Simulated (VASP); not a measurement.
**La2TaO2: single point with PBE**

La2TaO2:

```
La Ta O
1.0
     3.79746    0.00000    0.00000
    -1.89873    3.28869    0.00000
     0.00000    0.00000    7.86927
La Ta O
2 1 2
Direct
  0.66667 0.33333 0.27377
  0.33333 0.66667 0.72623
  0.00000 0.00000 0.00000
  0.33333 0.66667 0.08211
  0.66667 0.33333 0.91789
```

The cell was generated, and may not be a known phase.

```json
{"Program": "VASP 6.6.1", "Task": "single point", "Functional": "PBE", "Potentials or basis": "VASP PAW PBE potentials, release 64 (La, Ta_pv, O)", "Cutoff": "520 eV", "k mesh": "12 × 12 × 6", "Occupations": "gaussian, width 0.1 eV", "Spin": "no spin polarisation", "Dipole correction": "no", "Further INCAR settings": "ALGO = Normal; EDIFF = 1e-07; NBANDS = 30"}
```

```
Pressure               : 0.1 GPa
Largest force          : 0.031 eV/Å
Band gap on the k mesh : zero (an odd number of electrons rules out a gap without spin polarisation)
```

Forces in eV/Å, atoms in the order of the input:
```
La   0.000  0.000 -0.011
La   0.000  0.000  0.011
Ta   0.000  0.000  0.000
O    0.000  0.000  0.031
O    0.000  0.000 -0.031
```

Stress tensor (GPa, compression positive):
```
 0.16  0.00  0.00
 0.00  0.16  0.00
 0.00  0.00 -0.10
```

Levels at points of the mesh, in eV from the Fermi level:
```csv
k point,band 19,band 20,band 21,band 22,band 23,band 24,band 25,band 26,band 27,band 28
"(0.00, 0.00, 0.00)",-4.41,-2.20,-1.16,-1.16,-0.58,0.11,1.71,1.90,1.98,1.98
"(0.50, 0.00, 0.00)",-4.17,-1.98,-0.40,-0.28,-0.24,0.76,1.49,1.63,2.05,2.10
"(0.00, 0.00, 0.50)",-4.41,-1.31,-1.15,-1.10,-1.10,0.46,1.01,1.94,1.98,2.03
"(0.50, 0.00, 0.50)",-4.14,-1.92,-0.38,-0.34,-0.07,0.49,0.89,1.68,1.99,2.10
```

Wall time 3.7 min on 1 thread of AMD EPYC 9R45 96-Core Processor (Zen 5), on a shared host, peak memory 0.41 GiB.

Caveat: spin-orbit coupling is left out, which moves the levels of the heavy elements.
